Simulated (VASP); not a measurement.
Set up this calculation in VASP 6.6.1, as the native input.

| Quantity | Value |
| --- | --- |
| Task | single point |
| Functional | PBE |
| Dispersion | D3(BJ) |
| Potentials or basis | VASP PAW PBE potentials, release 64 (Se, Sn_d) |
| Cutoff | 400 eV |
| k mesh | 9 × 9 × 1 |
| Occupations | gaussian, width 0.02 eV |
| Spin | no spin polarisation |
| Dipole correction | yes |
| Further INCAR settings | ALGO = Normal; EDIFF = 1e-06; NBANDS = 20; NELMDL = -8 |

The structure of SnSe2 lies in POSCAR:

```
SnSe2
1.0
    3.5960000000      0.0000000000      0.0000000000
   -1.7980000000      3.1142273520      0.0000000000
    0.0000000000      0.0000000000     32.3737046298
Se Sn
2 1
Direct
    0.6666666667      0.3333333333      0.4544228868
    0.3333333333      0.6666666667      0.5455771132
    0.0000000000      0.0000000000      0.5000000000
```

These files were run (other wordings do the same):

INCAR

```
SYSTEM = SnSe2
ALGO = Normal ; DIPOL = 0.5 0.5 0.500
EDIFF = 1E-6 ; ENCUT = 400
GGA = PE ; GGA_COMPAT = .FALSE.
IDIPOL = 3 ; ISIF = 2
ISMEAR = 0 ; IVDW = 12
LASPH = .TRUE. ; LCHARG = .FALSE.
LDIPOL = .TRUE. ; LREAL = .FALSE.
LWAVE = .FALSE. ; NBANDS = 20
NELM = 120 ; NELMDL = -8
PREC = Accurate ; SIGMA = 0.02
```

KPOINTS

```
k-points
0
G
  9 9 1
  0 0 0
```

Potentials or basis: VASP PAW PBE potentials, release 64 (Se, Sn_d).

Run with:

```bash
$ cat potpaw_PBE.64/Se/POTCAR potpaw_PBE.64/Sn_d/POTCAR > POTCAR
$ mpirun -np 1 vasp_std > vasp.out
```

Results of the run:

```json
{
  "Largest force": "2.740 eV/Å",
  "Band gap on the k mesh": "1.12 eV (least direct gap 1.53 eV)",
  "Dispersion energy per atom": "-0.294 eV"
}
```

Caveat: spin-orbit coupling is left out, which moves the levels of the heavy elements.

Run time: 71 s on 1 thread of Intel Xeon 8481C (shared host), peak memory 0.37 GiB.
